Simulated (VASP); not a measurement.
# Sc (P6_3/mmc) in VASP: a series of runs

Runs on Sc. Level: PBEsol. Tasks: single point.

All numbers are computed with VASP 6.6.1; they aren't measurements. Logs are shortened: lines on timing, memory, paths and dates and some standing lists are left out, and cuts for length are marked.

### 1 The cell of the first run

The structure is hexagonal, space group P6_3/mmc (No. 194). Conventional cell: a = 3.183 Å, b = 3.183 Å, c = 5.167 Å, α = 90.00°, β = 90.00°, γ = 120.00°. Sc (site symmetry -6m2) has 12 Sc at 3.17 to 3.18 Å within 4.2 Å.

### 2 Single point, PBEsol

Input file INCAR:

```
PREC = Accurate
ENCUT = 500
EDIFF = 1E-6
ISMEAR = 0
SIGMA = 0.1
LREAL = False
LASPH = True
NELM = 120
ALGO = Normal
ISIF = 2
LWAVE = False
LCHARG = False
GGA = PS
NBANDS = 18
GGA_COMPAT = False
```

Input file KPOINTS:

```
Automatic mesh
0
Gamma
  12 12 7
```

Input file POSCAR:

```
Sc
1.0
    3.1834311846      0.0000000000      0.0000000000
   -1.5917155923      2.7569322771      0.0000000000
    0.0000000000      0.0000000000      5.1668392325
Sc
2
Direct
    0.3333333333      0.6666666667      0.2500000000
    0.6666666667      0.3333333333      0.7500000000
```

Potentials or basis: VASP PAW PBE potentials, release 64 (Sc_sv).

On the command line:

```
> cat potpaw_PBE.64/Sc_sv/POTCAR > POTCAR
> mpirun -np 1 vasp_std > vasp.out
```

OUTCAR:

```text
PREC = Accurate
   ENCUT = 500
   EDIFF = 1E-6
   ISMEAR = 0
   LREAL = False
   LASPH = True
   NELM = 120
   ISIF = 2
   GGA = PS

 ion  position               nearest neighbor table
   1  0.333  0.667  0.250-   2 3.17   2 3.17   2 3.17   2 3.17   2 3.17   2 3.17
   2  0.667  0.333  0.750-   1 3.17   1 3.17   1 3.17   1 3.17   1 3.17   1 3.17

  LATTYP: Found a hexagonal cell.
 ALAT       =     3.1834311846
 C/A-ratio  =     1.6230409683

  Lattice vectors:

 A1 = (   3.1834311846,   0.0000000000,   0.0000000000)
 A2 = (  -1.5917155923,   2.7569322771,   0.0000000000)
 A3 = (   0.0000000000,   0.0000000000,   5.1668392325)

Analysis of symmetry for initial positions (statically):
=====================================================================
 Subroutine PRICEL returns:
 Original cell was already a primitive cell.

 Routine SETGRP: Setting up the symmetry group for a
 hexagonal supercell.

 Subroutine GETGRP returns: Found 24 space group operations
 (whereof 12 operations were pure point group operations)
 out of a pool of 24 trial point group operations.

The static configuration has the point symmetry D_3d.
 The point group associated with its full space group is D_6h.

Analysis of symmetry for dynamics (positions and initial velocities):
=====================================================================
 Subroutine PRICEL returns:
 Original cell was already a primitive cell.

 Routine SETGRP: Setting up the symmetry group for a
 hexagonal supercell.

 Subroutine GETGRP returns: Found 24 space group operations
 (whereof 12 operations were pure point group operations)
 out of a pool of 24 trial point group operations.

The dynamic configuration has the point symmetry D_3d.
 The point group associated with its full space group is D_6h.

 Subroutine INISYM returns: Found 24 space group operations
 (whereof 12 operations are pure point group operations),
 and found     1 'primitive' translations

----------------------------------------------------------------------------------------

                                     Primitive cell

  volume of cell :      45.3468

  direct lattice vectors                    reciprocal lattice vectors
     3.183431185  0.000000000  0.000000000     0.314126470  0.181361002  0.000000000
    -1.591715592  2.756932277  0.000000000     0.000000000  0.362722004  0.000000000
     0.000000000  0.000000000  5.166839233     0.000000000  0.000000000  0.193541923

  length of vectors
     3.183431185  3.183431185  5.166839233     0.362722004  0.362722004  0.193541923

  position of ions in fractional coordinates (direct lattice)
     0.333333333  0.666666667  0.250000000
     0.666666667  0.333333333  0.750000000

  ion indices of the primitive-cell ions
   primitive index   ion index
                 1           1
                 2           2

----------------------------------------------------------------------------------------

 KPOINTS: Automatic mesh

Automatic generation of k-mesh.
 Grid dimensions read from file:
 generate k-points for:   12   12    7

 Generating k-lattice:

  Cartesian coordinates                     Fractional coordinates (reciprocal lattice)
     0.026177206  0.015113417  0.000000000     0.083333333  0.000000000  0.000000000
     0.000000000  0.030226834  0.000000000     0.000000000  0.083333333  0.000000000
     0.000000000  0.000000000  0.027648846     0.000000000  0.000000000  0.142857143

  Length of vectors
     0.030226834  0.030226834  0.027648846

  Shift w.r.t. Gamma in fractional coordinates (k-lattice)
     0.000000000  0.000000000  0.000000000

 Subroutine IBZKPT returns following result:
 ===========================================

 Found     76 irreducible k-points:

 Following reciprocal coordinates:
            Coordinates               Weight
  0.000000  0.000000  0.000000      1.000000
  0.083333  0.000000  0.000000      6.000000
  0.166667 -0.000000  0.000000      6.000000
  0.250000  0.000000  0.000000      6.000000
  0.333333 -0.000000  0.000000      6.000000
  0.416667 -0.000000  0.000000      6.000000
[... 16 lines left out ...]
  0.250000  0.000000  0.142857     12.000000
  0.333333 -0.000000  0.142857     12.000000
 [... further k-points ...]
   k-points           NKPTS =     76   k-points in BZ     NKDIM =     76   number of bands    NBANDS=     18
   number of dos      NEDOS =    301   number of ions     NIONS =      2
   total plane-waves  NPLWV =  23040
   dimension x,y,z NGX =    24 NGY =   24 NGZ =   40
   dimension x,y,z NGXF=    48 NGYF=   48 NGZF=   80
   ions per type =               2
   NGX,Y,Z   is equivalent  to a cutoff of  12.53, 12.53, 12.87 a.u.
   NGXF,Y,Z  is equivalent  to a cutoff of  25.07, 25.07, 25.74 a.u.
 SYSTEM =  unknown system
   PREC   = accura    normal or accurate (medium, high low for compatibility)
   ISTART =      0    job   : 0-new  1-cont  2-samecut
   ICHARG =      2    charge: 1-file 2-atom 10-const
   ISPIN  =      1    spin polarized calculation?
   LNONCOLLINEAR =      F non collinear calculations
   LSORBIT =      F    spin-orbit coupling
   LASPH  =      T    aspherical Exc in radial PAW
   ENCUT  =  500.0 eV  36.75 Ry    6.06 a.u.   5.80  5.80  9.42*2*pi/ulx,y,z
   NELM   =    120;   NELMIN=  2; NELMDL= -5     # of ELM steps
   EDIFF  = 0.1E-05   stopping-criterion for ELM
   LREAL  =      F    real-space projection
   EDIFFG = 0.1E-04   stopping-criterion for IOM
   NSW    =      0    number of steps for IOM
   IBRION =     -1    ionic relax: 0-MD 1-quasi-New 2-CG
   NFREE  =      0    steps in history (QN), initial steepest desc. (CG)
   ISIF   =      2    stress and relaxation
   ISYM   =      2    0-nonsym 1-usesym 2-fastsym
   POTIM  = 0.5000    time-step for ionic-motion
   TEBEG  =    0.0;   TEEND  =   0.0 temperature during run
   PSTRESS=    0.0 pullay stress
   NELECT =      22.0000    total number of electrons
   NUPDOWN=      -1.0000    fix difference up-down
   EMIN   =  10.00;   EMAX   =-10.00  energy-range for DOS
   EFERMI =   0.00;   METHOD = LEGACY
   ISMEAR =     0;   SIGMA  =   0.10  broadening in eV -4-tet -1-fermi 0-gaus
   EFERMI_NEDOS =   21; number of points for ismear=-14 and -15
   IALGO  =     38    algorithm
   IMIX   =      4    mixing-type and parameters
     AMIX     =   0.40;   BMIX     =  1.00
     AMIX_MAG =   1.60;   BMIX_MAG =  1.00
  volume/ion in A,a.u.               =      22.67       153.01
  Fermi-wavevector in a.u.,A,eV,Ry     =   1.286373  2.430892 22.514312  1.654755
  Thomas-Fermi vector in A             =   2.418451
   LORBIT       =      0    0 simple, 1 ext, 2 COOP (PROOUT), +10 PAW based schemes
   GGA     = PS    functional components
   LHFCALC =     F    Hartree Fock is set to
   AEXX    =    0.0000 exact exchange contribution
   IVDW    =     0    specifies the selected vdW correction
   LEPSILON=     F    determine dielectric tensor
   LRPA    =     F    only Hartree local field effects (RPA)
 non-spin polarized calculation
 Gauss-broadening in eV      SIGMA  =   0.10
  energy-cutoff  :      500.00
  volume of cell :       45.35
 maximum number of plane-waves:      1170
 NGX is ok and might be reduce to    24

 number of electron      21.9999995 magnetization

 Free energy of the ion-electron system (eV)
  ---------------------------------------------------
  ext. energy  EPLUGINS =         0.00000000
  ---------------------------------------------------
  free energy    TOTEN  =       -13.18693739 eV

  energy without entropy =      -13.16550965  energy(sigma->0) =      -13.17622352

 E-fermi :   4.0847     XC(G=0): -10.3378

 val. band max:        4.0767132597   @ k =   0.2500   0.2500   0.2857
 cond. band min:       4.0879773885   @ k =   0.3333   0.0833   0.4286
 fundamental gap:      0.0112641288
 Fermi energy:         4.0847473628

 k-point     1 :       0.0000    0.0000    0.0000
  band No.  band energies     occupation
      1     -44.9142      2.00000
      2     -44.8258      2.00000
      3     -23.8897      2.00000
      4     -23.4317      2.00000
      5     -23.4317      2.00000
      6     -23.3611      2.00000
[... 10 lines left out ...]
     17       6.7513      0.00000
     18       6.7513      0.00000

 k-point     2 :       0.0833    0.0000    0.0000
  band No.  band energies     occupation
      1     -44.9092      2.00000
      2     -44.8234      2.00000
      3     -23.8775      2.00000
      4     -23.4584      2.00000
      5     -23.4401      2.00000
      6     -23.3889      2.00000
[... 10 lines left out ...]
     17       6.6000      0.00000
     18       6.6462      0.00000

 k-point     3 :       0.1667   -0.0000    0.0000
  band No.  band energies     occupation
      1     -44.8951      2.00000
      2     -44.8171      2.00000
      3     -23.8431      2.00000
      4     -23.5319      2.00000
      5     -23.4632      2.00000
      6     -23.4627      2.00000
[... 10 lines left out ...]
     17       6.3988      0.00000
     18       6.6952      0.00000

 k-point     4 :       0.2500    0.0000    0.0000
  band No.  band energies     occupation
      1     -44.8751      2.00000
      2     -44.8092      2.00000
      3     -23.7916      2.00000
      4     -23.6331      2.00000
      5     -23.5612      2.00000
      6     -23.4922      2.00000
[... 375 lines left out ...]
      4     -23.5255      2.00000
      5     -23.4794      2.00000
      6     -23.4584      2.00000
[... 10 lines left out ...]
     17       6.7445      0.00000
     18       6.7687      0.00000

 k-point    23 :       0.2500    0.0000    0.1429
  band No.  band energies     occupation
      1     -44.8718      2.00000
      2     -44.8125      2.00000
      3     -23.7856      2.00000
      4     -23.6194      2.00000
      5     -23.5748      2.00000
      6     -23.4874      2.00000
[... 10 lines left out ...]
     17       6.9660      0.00000
     18       7.1607      0.00000

 k-point    24 :       0.3333   -0.0000    0.1429
  band No.  band energies     occupation
      1     -44.8511      2.00000
      2     -44.8053      2.00000
      3     -23.7779      2.00000
      4     -23.6892      2.00000
      5     -23.6530      2.00000
      6     -23.5154      2.00000
[... 10 lines left out ...]
     17       7.5261      0.00000
     18       7.6826      0.00000

 [... further k-points ...]
[... 5 lines left out ...]
  --------------------------------------------------------------------------------------
  -------------------------------------------------------------------------------------
  Total        1.1462666      1.1462666      0.0067383      0.0000000     -0.0000000      0.0000000
  in kB       40.4995059     40.4995059      0.2380736      0.0000000     -0.0000000      0.0000000
  external PRESSURE =      27.0790285 kB  Pullay stress =       0.0000000 kB

 VOLUME and BASIS-vectors are now :
 -----------------------------------------------------------------------------
  energy-cutoff  :      500.00
  volume of cell :       45.35
      direct lattice vectors                 reciprocal lattice vectors
     3.183431185  0.000000000  0.000000000     0.314126470  0.181361002  0.000000000
    -1.591715592  2.756932277  0.000000000     0.000000000  0.362722004  0.000000000
     0.000000000  0.000000000  5.166839233     0.000000000  0.000000000  0.193541923

 POSITION                                       TOTAL-FORCE (eV/Angst)
 -----------------------------------------------------------------------------------
     -0.00000      1.83795      1.29171        -0.000000      0.000000      0.000000
      1.59172      0.91898      3.87513         0.000000     -0.000000      0.000000
 -----------------------------------------------------------------------------------
    total drift:                               -0.000000      0.000000     -0.000000

  FREE ENERGIE OF THE ION-ELECTRON SYSTEM (eV)
  ---------------------------------------------------
  free  energy   TOTEN  =       -13.1869373945 eV

  energy  without entropy=      -13.1655096523  energy(sigma->0) =      -13.17622352
```

Run time: 38 s. Hardware: 1 thread of Intel Xeon 8481C, shared host; peak memory 0.19 GiB.

What came out:

| Quantity | Value |
| --- | --- |
| Free energy | -13.1869 eV |
| Pressure | 2.7 GPa |
| Band gap on the k mesh | zero (bands 11 and 12 overlap by 1.27 eV) |

Stress tensor (GPa, compression positive):
```
4.05 0.00 0.00
0.00 4.05 0.00
0.00 0.00 0.02
```

Levels at points of the mesh, in eV from the Fermi level:
```
           k point  band 9  band 10  band 11  band 12  band 13  band 14
(0.00, 0.00, 0.00)   -5.30    -1.84     0.51     1.72     1.72     1.73
(0.50, 0.00, 0.00)   -1.62    -1.16    -0.86    -0.17     1.26     1.57
```

Caveat: the PAW data sets were made with another functional, which shifts forces and pressure a little.

### 3 Single point, PBEsol

This run uses another cell than the first one, of 23.09 Å³/atom.

Input file INCAR:

```
SYSTEM = Sc
PREC = Accurate
ENCUT = 500
EDIFF = 1E-6
ISMEAR = 0
SIGMA = 0.1
LREAL = .False.
LASPH = .True.
NELM = 120
ALGO = Normal
ISIF = 2
LWAVE = .False.
LCHARG = .False.
GGA = PS
NBANDS = 18
GGA_COMPAT = .False.
```

Input file KPOINTS:

```
regular mesh
0
Gamma
  12 12 7
  0 0 0
```

POSCAR: that of step 2 with these lines changed.

```diff
@@ -4,3 +4,3 @@
    -1.5917155923      2.7569322771      0.0000000000
-    0.0000000000      0.0000000000      5.1668392325
+    0.0000000000      0.0000000000      5.2621400080
 Sc
```

Potentials or basis: VASP PAW PBE potentials, release 64 (Sc_sv).

On the command line:

```
> cat potpaw_PBE.64/Sc_sv/POTCAR > POTCAR
> mpirun -np 1 vasp_std > vasp.out
```

Run time: 58 s. Hardware: 1 thread of Intel Xeon (Emerald Rapids), shared host; peak memory 0.19 GiB.

The run converged. Its results:

- Free energy: -13.1828 eV
- Pressure: 1.6 GPa
- Band gap on the k mesh: zero (bands 11 and 12 overlap by 1.16 eV)

Stress tensor (GPa, compression positive):
```
 3.29  0.00  0.00
 0.00  3.29  0.00
 0.00  0.00 -1.75
```

Levels at points of the mesh, in eV from the Fermi level:
```tsv
k point	band 9	band 10	band 11	band 12	band 13	band 14
(0.00, 0.00, 0.00)	-5.27	-1.85	0.33	1.59	1.71	1.71
(0.50, 0.00, 0.00)	-1.59	-1.14	-0.85	-0.13	1.18	1.63
```

Caveat: the stress differs along the axes, from -2 to 3 GPa; the PAW data sets were made with another functional, which shifts forces and pressure a little.
